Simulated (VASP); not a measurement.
# Ti2TeAs2 (P3m1) in VASP: a series of runs

Runs on Ti2TeAs2. Level: PBE. Tasks: single point.

Program: VASP 6.6.1. These are calculated values, not measurements. Logs are shortened: lines on timing, memory, paths and dates and some standing lists are left out, and cuts for length are marked.

**1. The cell of the first run**

The structure is trigonal, space group P3m1 (No. 156). The conventional cell has a = 3.805 Å, b = 3.805 Å, c = 8.720 Å, α = 90.00°, β = 90.00°, γ = 120.00°. Ti (site symmetry 3m) has 6 As at 2.60 Å and 3 Ti at 3.53 Å within 3.6 Å. Ti (site symmetry 3m) has 3 As at 2.59 Å and 3 Te at 2.81 Å and 3 Ti at 3.53 Å within 3.6 Å. Within 3.9 Å of Te (site symmetry 3m) lie 3 Ti at 2.81 Å and 2 As at 2.83 to 3.12 Å and 6 Te at 3.80 Å. Within 3.4 Å of As (site symmetry 3m) lie 6 Ti at 2.59 to 2.60 Å and 1 As at 2.77 Å and 1 Te at 3.12 Å. As (site symmetry 3m) has 3 Ti at 2.60 Å and 1 As at 2.77 Å and 1 Te at 2.83 Å within 3.4 Å.

The cell was generated, and may not be a known phase.

**2. Single point, PBE**

INCAR

```
  ALGO = Normal
  EDIFF = 1E-6
  ENCUT = 500
  GGA = PE
  GGA_COMPAT = F
  ISIF = 2
  ISMEAR = 0
  LASPH = T
  LCHARG = T
  LELF = T
  LREAL = F
  LVHAR = T
  LWAVE = F
  NBANDS = 28
  NELM = 120
  PREC = Accurate
  SIGMA = 0.1
```

KPOINTS

```
k-points
0
Gamma
  6 6 2
```

POSCAR

```
Ti2TeAs2
1.0
    3.8047650244      0.0000000000      0.0000000000
   -1.9023825122      3.2950231666      0.0000000000
    0.0000000000      0.0000000000      8.7197328727
Ti Te As
2 1 2
Direct
    0.3333333333      0.6666666667      0.7990487359
    0.0000000000      0.0000000000      0.4827109640
    0.6666666667      0.3333333333      0.2824020300
    0.6666666667      0.3333333333      0.6398086330
    0.6666666667      0.3333333333      0.9576195572
```

Potentials or basis: VASP PAW PBE potentials, release 64 (Ti_sv, Te, As).

Run with:

```
$ cat potpaw_PBE.64/Ti_sv/POTCAR potpaw_PBE.64/Te/POTCAR potpaw_PBE.64/As/POTCAR > POTCAR
$ mpirun -np 1 vasp_std > vasp.out
```

OUTCAR:

```text
EDIFF = 1E-6
   ENCUT = 500
   GGA = PE
   ISIF = 2
   ISMEAR = 0
   LASPH = T
   LREAL = F
   NELM = 120
   PREC = Accurate

 ion  position               nearest neighbor table
   1  0.333  0.667  0.799-   5 2.60   5 2.60   5 2.60   4 2.60   4 2.60   4 2.60
   2  0.000  0.000  0.483-   4 2.59   4 2.59   4 2.59   3 2.81   3 2.81   3 2.81
   3  0.667  0.333  0.282-   2 2.81   2 2.81   2 2.81   5 2.83   4 3.12
   4  0.667  0.333  0.640-   2 2.59   2 2.59   2 2.59   1 2.60   1 2.60   1 2.60   5 2.77   3 3.12

   5  0.667  0.333  0.958-   1 2.60   1 2.60   1 2.60   4 2.77   3 2.83

  LATTYP: Found a hexagonal cell.
 ALAT       =     3.8047650244
 C/A-ratio  =     2.2917927433

  Lattice vectors:

 A1 = (   3.8047650244,   0.0000000000,   0.0000000000)
 A2 = (  -1.9023825122,   3.2950231666,   0.0000000000)
 A3 = (   0.0000000000,   0.0000000000,   8.7197328727)

Analysis of symmetry for initial positions (statically):
=====================================================================
 Subroutine PRICEL returns:
 Original cell was already a primitive cell.

 Routine SETGRP: Setting up the symmetry group for a
 hexagonal supercell.

 Subroutine GETGRP returns: Found  6 space group operations
 (whereof  6 operations were pure point group operations)
 out of a pool of 24 trial point group operations.

The static configuration has the point symmetry C_3v.

Analysis of symmetry for dynamics (positions and initial velocities):
=====================================================================
 Subroutine PRICEL returns:
 Original cell was already a primitive cell.

 Routine SETGRP: Setting up the symmetry group for a
 hexagonal supercell.

 Subroutine GETGRP returns: Found  6 space group operations
 (whereof  6 operations were pure point group operations)
 out of a pool of 24 trial point group operations.

The dynamic configuration has the point symmetry C_3v.

 Subroutine INISYM returns: Found  6 space group operations
 (whereof  6 operations are pure point group operations),
 and found     1 'primitive' translations

----------------------------------------------------------------------------------------

                                     Primitive cell

  volume of cell :     109.3175

[... 82 lines left out ...]
   NELM   =    120;   NELMIN=  2; NELMDL= -5     # of ELM steps
   EDIFF  = 0.1E-05   stopping-criterion for ELM
   LREAL  =      F    real-space projection
   EDIFFG = 0.1E-04   stopping-criterion for IOM
   NSW    =      0    number of steps for IOM
   IBRION =     -1    ionic relax: 0-MD 1-quasi-New 2-CG
   NFREE  =      0    steps in history (QN), initial steepest desc. (CG)
   ISIF   =      2    stress and relaxation
   ISYM   =      2    0-nonsym 1-usesym 2-fastsym
   POTIM  = 0.5000    time-step for ionic-motion
   TEBEG  =    0.0;   TEEND  =   0.0 temperature during run
   PSTRESS=    0.0 pullay stress
   NELECT =      40.0000    total number of electrons
   NUPDOWN=      -1.0000    fix difference up-down
   EMIN   =  10.00;   EMAX   =-10.00  energy-range for DOS
   EFERMI =   0.00;   METHOD = LEGACY
   ISMEAR =     0;   SIGMA  =   0.10  broadening in eV -4-tet -1-fermi 0-gaus
   EFERMI_NEDOS =   21; number of points for ismear=-14 and -15
   IALGO  =     38    algorithm
   IMIX   =      4    mixing-type and parameters
     AMIX     =   0.40;   BMIX     =  1.00
     AMIX_MAG =   1.60;   BMIX_MAG =  1.00
  volume/ion in A,a.u.               =      21.86       147.54
  Fermi-wavevector in a.u.,A,eV,Ry     =   1.170932  2.212741 18.654699  1.371082
  Thomas-Fermi vector in A             =   2.307383
   LORBIT       =      0    0 simple, 1 ext, 2 COOP (PROOUT), +10 PAW based schemes
   GGA     = PE    functional components
   LHFCALC =     F    Hartree Fock is set to
   AEXX    =    0.0000 exact exchange contribution
   IVDW    =     0    specifies the selected vdW correction
   LEPSILON=     F    determine dielectric tensor
   LRPA    =     F    only Hartree local field effects (RPA)
 non-spin polarized calculation
 Gauss-broadening in eV      SIGMA  =   0.10
  energy-cutoff  :      500.00
  volume of cell :      109.32
 maximum number of plane-waves:      2792
 NGX is ok and might be reduce to    28

 number of electron      39.9999998 magnetization

 Free energy of the ion-electron system (eV)
  ---------------------------------------------------
  ext. energy  EPLUGINS =         0.00000000
  ---------------------------------------------------
  free energy    TOTEN  =       -31.09946418 eV

  energy without entropy =      -31.08931977  energy(sigma->0) =      -31.09439197

 E-fermi :   6.6544     XC(G=0): -10.1846

 val. band max:        6.5335569872   @ k =   0.3333   0.3333   0.5000
 cond. band min:       6.6856121789   @ k =   0.3333   0.3333   0.5000
 fundamental gap:      0.1520551916
 Fermi energy:         6.6544025919

 k-point     1 :       0.0000    0.0000    0.0000
  band No.  band energies     occupation
      1     -50.7886      2.00000
      2     -50.7130      2.00000
      3     -27.0784      2.00000
      4     -27.0784      2.00000
      5     -27.0306      2.00000
      6     -27.0051      2.00000
[... 423 lines left out ...]
     27       9.0005      0.00000
     28       9.5779      0.00000

------------------------ aborting loop because EDIFF is reached ----------------------------------------

  FORCE on cell =-STRESS in cart. coord.  units (eV):
  Direction    XX          YY          ZZ          XY          YZ          ZX
  --------------------------------------------------------------------------------------
  -------------------------------------------------------------------------------------
  Total       -0.6383887     -0.6383887      1.8091694      0.0000000      0.0000000     -0.0000000
  in kB       -9.3563458     -9.3563458     26.5155311      0.0000000      0.0000000     -0.0000000
  external PRESSURE =       2.6009465 kB  Pullay stress =       0.0000000 kB

 VOLUME and BASIS-vectors are now :
 -----------------------------------------------------------------------------
  energy-cutoff  :      500.00
  volume of cell :      109.32
      direct lattice vectors                 reciprocal lattice vectors
     3.804765024  0.000000000  0.000000000     0.262828320  0.151744001  0.000000000
    -1.902382512  3.295023167  0.000000000     0.000000000  0.303488003  0.000000000
     0.000000000  0.000000000  8.719732873     0.000000000  0.000000000  0.114682412

 POSITION                                       TOTAL-FORCE (eV/Angst)
 -----------------------------------------------------------------------------------
     -0.00000      2.19668      6.96749        -0.000000      0.000000      0.109047
      0.00000      0.00000      4.20911         0.000000     -0.000000     -0.116152
      1.90238      1.09834      2.46247        -0.000000     -0.000000     -0.034558
      1.90238      1.09834      5.57896         0.000000     -0.000000     -0.016082
      1.90238      1.09834      8.35019         0.000000     -0.000000      0.057745
 -----------------------------------------------------------------------------------
    total drift:                                0.000000     -0.000000      0.000877

  FREE ENERGIE OF THE ION-ELECTRON SYSTEM (eV)
  ---------------------------------------------------
  free  energy   TOTEN  =       -31.0994641810 eV

  energy  without entropy=      -31.0893197651  energy(sigma->0) =      -31.09439197
```

stdout:

```text
POSCAR found type information on POSCAR TiTeAs
 POSCAR found :  3 types and       5 ions
 scaLAPACK will be used
 LDA part: xc-table for (Slater+PW92), standard interpolation
 POSCAR, INCAR and KPOINTS ok, starting setup
 FFT: planning ... GRIDC
 FFT: planning ... GRID_SOFT
 FFT: planning ... GRID
 WAVECAR not read
 entering main loop
```

It took 44 s on 1 thread of Intel Xeon 8481C, shared host; peak memory 0.23 GiB.

Results:

| Property | Result |
| --- | --- |
| Free energy | -31.0995 eV |
| Pressure | 0.3 GPa |
| Largest force | 0.116 eV/Å |
| Band gap on the k mesh | zero (bands 20 and 21 overlap by 0.67 eV) |

Forces on the atoms (eV/Å):
```
Ti   0.000  0.000  0.109
Ti   0.000  0.000 -0.116
Te   0.000  0.000 -0.035
As   0.000  0.000 -0.016
As   0.000  0.000  0.058
```

Caveat: the k points lie up to 0.36 Å⁻¹ apart, too coarse for converged energies and pressures of a metal; spin-orbit coupling is left out, which moves the levels of the heavy elements.

**3. Single point, PBE**

INCAR

```
  ALGO = Normal
  EDIFF = 1E-6
  ENCUT = 500
  GGA = PE
  GGA_COMPAT = False
  ISIF = 2
  ISMEAR = 0
  LASPH = True
  LCHARG = True
  LELF = True
  LREAL = False
  LVHAR = True
  LWAVE = False
  NBANDS = 28
  NELM = 120
  PREC = Accurate
  SIGMA = 0.2
```

KPOINTS

```
k-points
0
Gamma
  4 4 3
```

POSCAR is that of step 2.

Potentials or basis: VASP PAW PBE potentials, release 64 (Ti_sv, Te, As).

Run with:

```
$ cat potpaw_PBE.64/Ti_sv/POTCAR potpaw_PBE.64/Te/POTCAR potpaw_PBE.64/As/POTCAR > POTCAR
$ mpirun -np 1 vasp_std > vasp.out
```

Wall time 49 s (1 thread of Intel Xeon 8481C, shared host); peak memory 0.22 GiB.

The run converged. Its results:

```
Free energy            : -31.1255 eV
Pressure               : 0.1 GPa
Largest force          : 0.008 eV/Å
Band gap on the k mesh : zero (bands 20 and 21 overlap by 0.20 eV)
```

Forces on the atoms (eV/Å):
```
Ti   0.000  0.000 -0.001
Ti   0.000  0.000  0.005
Te   0.000  0.000  0.008
As   0.000  0.000 -0.004
As   0.000  0.000 -0.008
```

Stress tensor (GPa, compression positive):
```
0.01 0.00 0.00
0.00 0.01 0.00
0.00 0.00 0.19
```

Levels at points of the mesh, in eV from the Fermi level:
```tsv
k point	band 17	band 18	band 19	band 20	band 21	band 22	band 23	band 24
(0.00, 0.00, 0.00)	-1.32	-0.78	-0.78	0.29	0.30	0.30	1.80	2.16
(0.50, 0.00, 0.00)	-2.84	-1.75	-1.13	-0.84	0.82	0.97	1.20	1.20
```

Caveat: the k points lie up to 0.48 Å⁻¹ apart; spin-orbit coupling is left out, which moves the levels of the heavy elements.

The gap in the log of VASP goes by the Fermi energy; the results here count the filled bands.